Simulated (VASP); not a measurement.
# ZrB2 (P6/mmm) in VASP: single point with PBE

Aim: the single point of ZrB2 with PBE.

Program: VASP 6.6.1. These are calculated values, not measurements. Logs are shortened: lines on timing, memory, paths and dates and some standing lists are left out, and cuts for length are marked.

## Step 1: The cell of the first run

The structure is hexagonal, space group P6/mmm (No. 191). Conventional cell: a = 3.171 Å, b = 3.171 Å, c = 3.542 Å, α = 90.00°, β = 90.00°, γ = 120.00°. Zr (site symmetry 6/mmm) has 12 B at 2.55 Å and 6 Zr at 3.17 Å within 3.4 Å. B (site symmetry -6m2) has 3 B at 1.83 Å within 2.4 Å.

## Step 2: Single point, PBE

INCAR

```
PREC     = Accurate       # precision mode
ENCUT    = 500            # plane-wave cutoff, eV
EDIFF    = 1E-6           # SCF threshold, eV
ISMEAR   = 0              # smearing method
SIGMA    = 0.1            # smearing width, eV
LREAL    = False          # projectors in reciprocal space
LASPH    = True           # aspherical terms in the spheres
NELM     = 120            # most SCF steps
ALGO     = Normal         # electronic algorithm
ISIF     = 2              # what is computed and relaxed
LWAVE    = False          # write WAVECAR
LCHARG   = True           # write CHGCAR
GGA      = PE             # functional
LELF     = True           # ELF
LVHAR    = True         
NBANDS   = 16             # bands
GGA_COMPAT= False
```

KPOINTS

```
regular mesh
0
Gamma
  15 15 12
```

POSCAR

```
ZrB2
1.0
    3.1710294090      0.0000000000      0.0000000000
   -1.5855147045      2.7461920243      0.0000000000
    0.0000000000      0.0000000000      3.5423365532
Zr B
1 2
Direct
    0.0000000000      0.0000000000      0.0000000000
    0.3333333333      0.6666666667      0.5000000000
    0.6666666667      0.3333333333      0.5000000000
```

Potentials or basis: VASP PAW PBE potentials, release 64 (Zr_sv, B).

On the command line:

```
$ cat potpaw_PBE.64/Zr_sv/POTCAR potpaw_PBE.64/B/POTCAR > POTCAR
$ mpirun -np 1 vasp_std > vasp.out
```

OUTCAR:

```text
PREC = Accurate
   ENCUT = 500
   EDIFF = 1E-6
   ISMEAR = 0
   LREAL = False
   LASPH = True
   NELM = 120
   ISIF = 2
   GGA = PE

 ion  position               nearest neighbor table
   1  0.000  0.000  0.000-   2 2.55   3 2.55   2 2.55   3 2.55   2 2.55   2 2.55   3 2.55   3 2.55
                             3 2.55   3 2.55   2 2.55   2 2.55
   2  0.333  0.667  0.500-   3 1.83   3 1.83   3 1.83   1 2.55   1 2.55   1 2.55   1 2.55   1 2.55
                             1 2.55
   3  0.667  0.333  0.500-   2 1.83   2 1.83   2 1.83   1 2.55   1 2.55   1 2.55   1 2.55   1 2.55
                             1 2.55

  LATTYP: Found a hexagonal cell.
 ALAT       =     3.1710294090
 C/A-ratio  =     1.1170935669

  Lattice vectors:

 A1 = (   3.1710294090,   0.0000000000,   0.0000000000)
 A2 = (  -1.5855147045,   2.7461920243,   0.0000000000)
 A3 = (   0.0000000000,   0.0000000000,   3.5423365532)

Analysis of symmetry for initial positions (statically):
=====================================================================
 Subroutine PRICEL returns:
 Original cell was already a primitive cell.

 Routine SETGRP: Setting up the symmetry group for a
 hexagonal supercell.

 Subroutine GETGRP returns: Found 24 space group operations
 (whereof 24 operations were pure point group operations)
 out of a pool of 24 trial point group operations.

The static configuration has the point symmetry D_6h.

Analysis of symmetry for dynamics (positions and initial velocities):
=====================================================================
 Subroutine PRICEL returns:
 Original cell was already a primitive cell.

 Routine SETGRP: Setting up the symmetry group for a
 hexagonal supercell.

 Subroutine GETGRP returns: Found 24 space group operations
 (whereof 24 operations were pure point group operations)
 out of a pool of 24 trial point group operations.

The dynamic configuration has the point symmetry D_6h.

 Subroutine INISYM returns: Found 24 space group operations
 (whereof 24 operations are pure point group operations),
 and found     1 'primitive' translations

----------------------------------------------------------------------------------------

                                     Primitive cell

  volume of cell :      30.8476

  direct lattice vectors                    reciprocal lattice vectors
     3.171029409  0.000000000  0.000000000     0.315355007  0.182070298  0.000000000
    -1.585514704  2.746192024  0.000000000     0.000000000  0.364140596  0.000000000
     0.000000000  0.000000000  3.542336553     0.000000000  0.000000000  0.282299546

  length of vectors
     3.171029409  3.171029409  3.542336553     0.364140596  0.364140596  0.282299546

  position of ions in fractional coordinates (direct lattice)
     0.000000000  0.000000000  0.000000000
     0.333333333  0.666666667  0.500000000
     0.666666667  0.333333333  0.500000000

  ion indices of the primitive-cell ions
   primitive index   ion index
                 1           1
                 2           2
                 3           3

----------------------------------------------------------------------------------------

 KPOINTS: regular mesh

Automatic generation of k-mesh.
 Grid dimensions read from file:
 generate k-points for:   15   15   12

 Generating k-lattice:

  Cartesian coordinates                     Fractional coordinates (reciprocal lattice)
     0.021023667  0.012138020  0.000000000     0.066666667 -0.000000000  0.000000000
     0.000000000  0.024276040  0.000000000     0.000000000  0.066666667  0.000000000
     0.000000000  0.000000000  0.023524962     0.000000000  0.000000000  0.083333333

  Length of vectors
     0.024276040  0.024276040  0.023524962

  Shift w.r.t. Gamma in fractional coordinates (k-lattice)
     0.000000000  0.000000000  0.000000000

 Subroutine IBZKPT returns following result:
 ===========================================

 Found    189 irreducible k-points:

 Following reciprocal coordinates:
            Coordinates               Weight
  0.000000  0.000000  0.000000      1.000000
  0.066667 -0.000000  0.000000      6.000000
  0.133333 -0.000000  0.000000      6.000000
  0.200000 -0.000000  0.000000      6.000000
  0.266667 -0.000000  0.000000      6.000000
  0.333333 -0.000000  0.000000      6.000000
[... 16 lines left out ...]
  0.333333  0.200000  0.000000     12.000000
  0.400000  0.200000  0.000000      6.000000
 [... further k-points ...]
   k-points           NKPTS =    189   k-points in BZ     NKDIM =    189   number of bands    NBANDS=     16
   number of dos      NEDOS =    301   number of ions     NIONS =      3
   total plane-waves  NPLWV =  16128
   dimension x,y,z NGX =    24 NGY =   24 NGZ =   28
   dimension x,y,z NGXF=    48 NGYF=   48 NGZF=   56
   ions per type =               1   2
   NGX,Y,Z   is equivalent  to a cutoff of  12.58, 12.58, 13.14 a.u.
   NGXF,Y,Z  is equivalent  to a cutoff of  25.16, 25.16, 26.28 a.u.
 SYSTEM =  unknown system
   PREC   = accura    normal or accurate (medium, high low for compatibility)
   ISTART =      0    job   : 0-new  1-cont  2-samecut
   ICHARG =      2    charge: 1-file 2-atom 10-const
   ISPIN  =      1    spin polarized calculation?
   LNONCOLLINEAR =      F non collinear calculations
   LSORBIT =      F    spin-orbit coupling
   LASPH  =      T    aspherical Exc in radial PAW
   ENCUT  =  500.0 eV  36.75 Ry    6.06 a.u.   5.78  5.78  6.46*2*pi/ulx,y,z
   NELM   =    120;   NELMIN=  2; NELMDL= -5     # of ELM steps
   EDIFF  = 0.1E-05   stopping-criterion for ELM
   LREAL  =      F    real-space projection
   EDIFFG = 0.1E-04   stopping-criterion for IOM
   NSW    =      0    number of steps for IOM
   IBRION =     -1    ionic relax: 0-MD 1-quasi-New 2-CG
   NFREE  =      0    steps in history (QN), initial steepest desc. (CG)
   ISIF   =      2    stress and relaxation
   ISYM   =      2    0-nonsym 1-usesym 2-fastsym
   POTIM  = 0.5000    time-step for ionic-motion
   TEBEG  =    0.0;   TEEND  =   0.0 temperature during run
   PSTRESS=    0.0 pullay stress
   NELECT =      18.0000    total number of electrons
   NUPDOWN=      -1.0000    fix difference up-down
   EMIN   =  10.00;   EMAX   =-10.00  energy-range for DOS
   EFERMI =   0.00;   METHOD = LEGACY
   ISMEAR =     0;   SIGMA  =   0.10  broadening in eV -4-tet -1-fermi 0-gaus
   EFERMI_NEDOS =   21; number of points for ismear=-14 and -15
   IALGO  =     38    algorithm
   IMIX   =      4    mixing-type and parameters
     AMIX     =   0.40;   BMIX     =  1.00
     AMIX_MAG =   1.60;   BMIX_MAG =  1.00
  volume/ion in A,a.u.               =      10.28        69.39
  Fermi-wavevector in a.u.,A,eV,Ry     =   1.368019  2.585180 25.462962  1.871475
  Thomas-Fermi vector in A             =   2.494020
   LORBIT       =      0    0 simple, 1 ext, 2 COOP (PROOUT), +10 PAW based schemes
   GGA     = PE    functional components
   LHFCALC =     F    Hartree Fock is set to
   AEXX    =    0.0000 exact exchange contribution
   IVDW    =     0    specifies the selected vdW correction
   LEPSILON=     F    determine dielectric tensor
   LRPA    =     F    only Hartree local field effects (RPA)
 non-spin polarized calculation
 Gauss-broadening in eV      SIGMA  =   0.10
  energy-cutoff  :      500.00
  volume of cell :       30.85
 maximum number of plane-waves:       796
 NGX is ok and might be reduce to    24

 number of electron      18.0000000 magnetization

 Free energy of the ion-electron system (eV)
  ---------------------------------------------------
  ext. energy  EPLUGINS =         0.00000000
  ---------------------------------------------------
  free energy    TOTEN  =       -24.97884442 eV

  energy without entropy =      -24.97773921  energy(sigma->0) =      -24.97829182

 E-fermi :  10.4838     XC(G=0): -12.4276

 val. band max:       10.4738087154   @ k =   0.0667   0.0667   0.4167
 cond. band min:      10.5060602441   @ k =   0.1333   0.1333   0.2500
 fundamental gap:      0.0322515287
 Fermi energy:        10.4838422671

 k-point     1 :       0.0000    0.0000    0.0000
  band No.  band energies     occupation
      1     -38.1564      2.00000
      2     -16.3435      2.00000
      3     -15.7888      2.00000
      4     -15.7888      2.00000
      5      -2.2290      2.00000
      6       7.8809      2.00000
[... 8 lines left out ...]
     15      15.6361      0.00000
     16      15.6361      0.00000

 k-point     2 :       0.0667   -0.0000    0.0000
  band No.  band energies     occupation
      1     -38.1515      2.00000
      2     -16.3362      2.00000
      3     -15.8322      2.00000
      4     -15.7982      2.00000
      5      -2.1399      2.00000
      6       7.6122      2.00000
[... 8 lines left out ...]
     15      16.0336      0.00000
     16      16.2682      0.00000

 k-point     3 :       0.1333   -0.0000    0.0000
  band No.  band energies     occupation
      1     -38.1375      2.00000
      2     -16.3154      2.00000
      3     -15.9530      2.00000
      4     -15.8246      2.00000
      5      -1.8794      2.00000
      6       6.9313      2.00000
[... 8 lines left out ...]
     15      16.7489      0.00000
     16      17.4262      0.00000

 k-point     4 :       0.2000   -0.0000    0.0000
  band No.  band energies     occupation
      1     -38.1169      2.00000
      2     -16.2845      2.00000
      3     -16.1266      2.00000
      4     -15.8632      2.00000
      5      -1.4649      2.00000
      6       6.0460      2.00000
[... 8 lines left out ...]
     15      17.2443      0.00000
     16      18.1029      0.00000

 k-point     5 :       0.2667   -0.0000    0.0000
  band No.  band energies     occupation
      1     -38.0930      2.00000
      2     -16.3200      2.00000
      3     -16.2487      2.00000
      4     -15.9072      2.00000
      5      -0.9189      2.00000
      6       5.0870      2.00000
[... 8 lines left out ...]
     15      17.7862      0.00000
     16      19.6338      0.00000

 k-point     6 :       0.3333   -0.0000    0.0000
  band No.  band energies     occupation
      1     -38.0700      2.00000
      2     -16.4995      2.00000
      3     -16.2143      2.00000
      4     -15.9488      2.00000
      5      -0.2634      2.00000
      6       4.1148      2.00000
[... 8 lines left out ...]
     15      18.7136      0.00000
     16      20.4028      0.00000
[... 267 lines left out ...]
 k-point    21 :       0.2000    0.2000    0.0000
  band No.  band energies     occupation
      1     -38.0645      2.00000
      2     -16.4581      2.00000
      3     -16.2061      2.00000
      4     -16.0509      2.00000
      5      -0.1009      2.00000
      6       4.4762      2.00000
[... 8 lines left out ...]
     15      17.8257      0.00000
     16      19.5720      0.00000

 k-point    22 :       0.2667    0.2000    0.0000
  band No.  band energies     occupation
      1     -38.0475      2.00000
      2     -16.5412      2.00000
      3     -16.1806      2.00000
      4     -16.1320      2.00000
      5       0.5906      2.00000
      6       3.8254      2.00000
[... 8 lines left out ...]
     15      18.2877      0.00000
     16      20.2230      0.00000

 k-point    23 :       0.3333    0.2000    0.0000
  band No.  band energies     occupation
      1     -38.0359      2.00000
      2     -16.5930      2.00000
      3     -16.1908      2.00000
      4     -16.1632      2.00000
      5       1.3660      2.00000
      6       3.0438      2.00000
[... 8 lines left out ...]
     15      19.3319      0.00000
     16      20.2780      0.00000

 k-point    24 :       0.4000    0.2000    0.0000
  band No.  band energies     occupation
      1     -38.0318      2.00000
      2     -16.6104      2.00000
      3     -16.2124      2.00000
      4     -16.1571      2.00000
      5       2.1584      2.00000
      6       2.2394      2.00000
[... 8 lines left out ...]
     15      19.8352      0.00000
     16      20.0837      0.00000

 [... further k-points ...]
[... 5 lines left out ...]
  --------------------------------------------------------------------------------------
  -------------------------------------------------------------------------------------
  Total        0.0279477      0.0279477      0.0417680      0.0000000      0.0000000      0.0000000
  in kB        1.4515644      1.4515644      2.1693672      0.0000000      0.0000000      0.0000000
  external PRESSURE =       1.6908320 kB  Pullay stress =       0.0000000 kB

 VOLUME and BASIS-vectors are now :
 -----------------------------------------------------------------------------
  energy-cutoff  :      500.00
  volume of cell :       30.85
      direct lattice vectors                 reciprocal lattice vectors
     3.171029409  0.000000000  0.000000000     0.315355007  0.182070298  0.000000000
    -1.585514704  2.746192024  0.000000000     0.000000000  0.364140596  0.000000000
     0.000000000  0.000000000  3.542336553     0.000000000  0.000000000  0.282299546

 POSITION                                       TOTAL-FORCE (eV/Angst)
 -----------------------------------------------------------------------------------
      0.00000      0.00000      0.00000         0.000000      0.000000      0.000000
     -0.00000      1.83079      1.77117         0.000000     -0.000000      0.000000
      1.58551      0.91540      1.77117        -0.000000      0.000000      0.000000
 -----------------------------------------------------------------------------------
    total drift:                               -0.000000      0.000000     -0.000000

  FREE ENERGIE OF THE ION-ELECTRON SYSTEM (eV)
  ---------------------------------------------------
  free  energy   TOTEN  =       -24.9788444175 eV

  energy  without entropy=      -24.9777392148  energy(sigma->0) =      -24.97829182
```

It took 1.8 min on 1 thread of Intel Xeon 8481C, shared host; peak memory 0.21 GiB.

What came out:

| Item | Value |
| --- | --- |
| Free energy | -24.9788 eV |
| Pressure | 0.2 GPa |
| Band gap on the k mesh | zero (bands 9 and 10 overlap by 1.01 eV) |

The gap in the log of VASP goes by the Fermi energy; the results here count the filled bands.